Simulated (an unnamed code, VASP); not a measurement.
**Two plane-wave programs on Mo**

INCAR

```
ALGO = Fast ; EDIFF = 1E-7
ENCUT = 520 ; GGA = PE
ISIF = 2 ; ISMEAR = 0
KPAR = 2 ; LASPH = T
LCHARG = F ; LREAL = F
LWAVE = F ; NBANDS = 66
NELM = 60 ; PREC = Accurate
SIGMA = 0.15
```

File KPOINTS:

```
k-points
0
Gamma
  14 14 14
```

The input POSCAR:

```
Mo
1.0
   -3.1604388711     -3.1604388711      3.1604388711
   -3.1604388711      3.1604388711     -3.1604388711
    3.1604388711     -3.1604388711     -3.1604388711
Mo
8
Direct
    0.4810152949      0.4810152949      0.5000000000
    0.0000000000      0.5000000000      0.5000000000
    0.5000000000      0.0000000000      0.5000000000
    0.0000000000      0.0000000000      0.5000000000
    0.5000000000      0.5000000000      0.0000000000
    0.0000000000      0.5000000000      0.0000000000
    0.5000000000      0.0000000000      0.0000000000
    0.0000000000      0.0000000000      0.0000000000
```

Input for the unnamed code:

```yaml
crystal:
  lattice:
    - [-3.1604388711, -3.1604388711, 3.1604388711]
    - [-3.1604388711, 3.1604388711, -3.1604388711]
    - [3.1604388711, -3.1604388711, -3.1604388711]
  atoms:
    - { symbol: Mo, position: [0.4810152949, 0.4810152949, 0.5] }
    - { symbol: Mo, position: [0.0, 0.5, 0.5] }
    - { symbol: Mo, position: [0.5, 0.0, 0.5] }
    - { symbol: Mo, position: [0.0, 0.0, 0.5] }
    - { symbol: Mo, position: [0.5, 0.5, 0.0] }
    - { symbol: Mo, position: [0.0, 0.5, 0.0] }
    - { symbol: Mo, position: [0.5, 0.0, 0.0] }
    - { symbol: Mo, position: [0.0, 0.0, 0.0] }
basis:
  ecutwfc: 420
kpoints:
  mp_grid: { grid: [14, 14, 14] }
hamiltonian:
  xc: pbe
scf:
  occupations: { method: gaussian, width: 0.15 }
output:
  forces: true
  stress: true
  eigenvalues: true
```

Alike in both runs: task single point; functional PBE; k mesh 14 × 14 × 14; occupations gaussian, width 0.15 eV; no spin polarisation.

```csv
,VASP,unnamed code
version,VASP 6.6.1,unnamed code
potentials or method,"VASP PAW PBE potentials, release 64 (Mo_sv)","scalar-relativistic, plane waves, PAW"
plane-wave cutoff (eV),520,420
valence electrons in the cell,112,112
```

```tsv
	VASP	unnamed code	unnamed code less VASP
gap on the k mesh at the Fermi level (eV)	none	none	-
pressure (GPa)	1.0	0.5	-0.50
traceless stress, the component that is largest in VASP (GPa)	0.38	0.38	+0.002
rms of the force components (eV/Å)	0.355	0.352	-0.0029
```

Atom by atom the forces differ by 0.003 eV/Å (rms over components). A gap of «none» marks a metal or a gap that the smearing closes. The functional is the same, so the differences come from potentials, cutoffs and numerics.

How long it took:

|  | unnamed code | VASP |
| --- | --- | --- |
| wall time | 58 s | not given |
| run on | 1 thread | 2 cores (one MPI rank each) |
| processor | Intel Xeon 6975P-C (Granite Rapids) | Intel Xeon 6975P-C (Granite Rapids) |
| launch command | `dft run input.yaml --threads 1 --pin off --max-ram 2560MiB --backend cpu --events-out ev --progress --plain --runs-dir out` | `mpirun -np 2 vasp_std > vasp.out` |

Each run was timed once on a shared host, so it is rough. A run may also have computed things that aren't shown. The unnamed code was a development build.
